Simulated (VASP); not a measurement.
Write the native input for VASP 6.6.1 that does the following.

```yaml
Task: single point
Functional: PBE
Potentials_or_basis: VASP PAW PBE potentials, release 64 (Au, Cs_sv)
Cutoff: 520 eV
k_mesh: 6 × 6 × 1
Occupations: gaussian, width 0.1 eV
Spin: no spin polarisation
Dipole_correction: yes
Further_INCAR_settings: LREAL = Auto; ALGO = Normal; EDIFF = 1e-06; NBANDS = 106
```

The structure of CsAu16 lies in POSCAR:

```
CsAu16
1.0
    5.8804601870      0.0000000000      0.0000000000
   -2.9402300935      5.0926279079      0.0000000000
    0.0000000000      0.0000000000     26.2020634554
Au Cs
16 1
Direct
    0.3333333333      0.1666666667      0.3244019317
    0.3333333333      0.6666666667      0.3244019317
    0.8333333333      0.1666666667      0.3244019317
    0.8333333333      0.6666666667      0.3244019317
    0.6666666667      0.3333333333      0.4160240218
    0.6666666667      0.8333333333      0.4160240218
    0.1666666667      0.3333333333      0.4160240218
    0.1666666667      0.8333333333      0.4160240218
   -0.0045110869      0.4977444565      0.5054548232
    0.0000000000      0.0000000000      0.5075708133
    0.5022555435      0.4977444565      0.5054548232
    0.5022555435      0.0045110869      0.5054548232
    0.3333333333      0.6666666667      0.5917113231
    0.3338000957      0.1669000478      0.6020344617
    0.8330999522      0.6661999043      0.6020344617
    0.8330999522      0.1669000478      0.6020344617
    0.3333333333      0.6666666667      0.7125283135
```

The input as run:

INCAR

```
SYSTEM = CsAu16
PREC = Accurate
ENCUT = 520
EDIFF = 1E-6
ISMEAR = 0
SIGMA = 0.1
LREAL = Auto
LASPH = .True.
NELM = 60
ALGO = Normal
ISIF = 2
LWAVE = .False.
LCHARG = .False.
LDIPOL = .True.
IDIPOL = 3
DIPOL = 0.5 0.5 0.476
GGA = PE
NBANDS = 106
```

KPOINTS

```
Automatic mesh
0
Gamma
  6 6 1
  0 0 0
```

Potentials or basis: VASP PAW PBE potentials, release 64 (Au, Cs_sv).

The run is started by

```sh
$ cat potpaw_PBE.64/Au/POTCAR potpaw_PBE.64/Cs_sv/POTCAR > POTCAR
$ mpirun -np 1 vasp_std > vasp.out
```

Results of the run:

```
Largest force          : 0.069 eV/Å
Band gap on the k mesh : zero (an odd number of electrons rules out a gap without spin polarisation)
```

Caveat: spin-orbit coupling is left out, which moves the levels of the heavy elements.

It took 18 min on 1 thread of Intel(R) Xeon(R) 6975P-C (Granite Rapids) (shared host), peak memory 1 GiB.
